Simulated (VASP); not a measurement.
A run of VASP 6.6.1 is set up as follows.

INCAR

```
SYSTEM = YAl3N4
ALGO = Normal
EDIFF = 1E-6
ENCUT = 600
GGA = PE
GGA_COMPAT = .FALSE.
ISIF = 2
ISMEAR = 0
LASPH = .TRUE.
LCHARG = .FALSE.
LREAL = .FALSE.
LWAVE = .FALSE.
NBANDS = 54
NELM = 120
PREC = Accurate
SIGMA = 0.02
```

The input KPOINTS:

```
k-points
0
G
  6 6 4
  0 0 0
```

File POSCAR:

```
YAl3N4
1.0
    4.9231660496     -2.8248863170     -0.0080579321
   -3.3082283240     -0.0599135414     -5.0393899853
    3.4184578726      5.8859030443     -0.0040535326
Y Al N
2 6 8
Direct
    0.3455980845      0.0476696366     -0.0009403030
    0.9543271105      0.5273497738      0.1402151378
    0.8109314596     -0.0201454238      0.2565644694
    0.3357240137      0.0052158049      0.5110553155
    0.8437763202      0.0037328522      0.7347428561
    0.4042820701      0.4895219546      0.3967378072
    0.9191363756      0.4950476685      0.6236604342
    0.4217737337      0.5233674622      0.8575926202
    0.5768135259      0.5848162701      0.1526411591
    0.1683229770      0.6285481914      0.4473412825
    0.6562462269      0.6180863197      0.6456062773
    0.1438882179      0.6113390582      0.8722520838
    0.7626553322      0.0814996105      0.0201893259
    0.1920475763      0.0892957993      0.3056278606
    0.7144219666      0.1117121782      0.5254338625
    0.2220550095      0.1469428437      0.7472798107
```

Potentials or basis: VASP PAW PBE potentials, release 64 (Y_sv, Al, N).

Command:

```bash
$ cat potpaw_PBE.64/Y_sv/POTCAR potpaw_PBE.64/Al/POTCAR potpaw_PBE.64/N/POTCAR > POTCAR
$ mpirun -np 1 vasp_std > vasp.out
```

Question: What does it give for the pressure?

Answer: -0.3 GPa.

Question: What does it give for the band gap on the k mesh?

Answer: 2.81 eV (least direct gap 2.94 eV).

Forces on the atoms (eV/Å):
```
Y    0.005  0.003  0.002
Y   -0.005  0.002  0.003
Al   0.003 -0.002  0.001
Al  -0.001 -0.001  0.005
Al   0.002  0.001  0.000
Al  -0.001 -0.004  0.005
Al  -0.002  0.000 -0.002
Al   0.004  0.002  0.002
N    0.004 -0.003 -0.004
N   -0.005  0.000  0.001
N    0.003  0.000  0.001
N   -0.002  0.003 -0.007
N   -0.007  0.003 -0.006
N    0.003 -0.005 -0.005
N   -0.003  0.002 -0.002
N    0.003  0.000  0.005
```

A k mesh can miss the band edges.

Run time: the PBE single point behind this (16 atoms in its input) needed 41 min of wall time on one MPI rank of Intel Xeon 8259CL. The host was shared, so the time is rough.
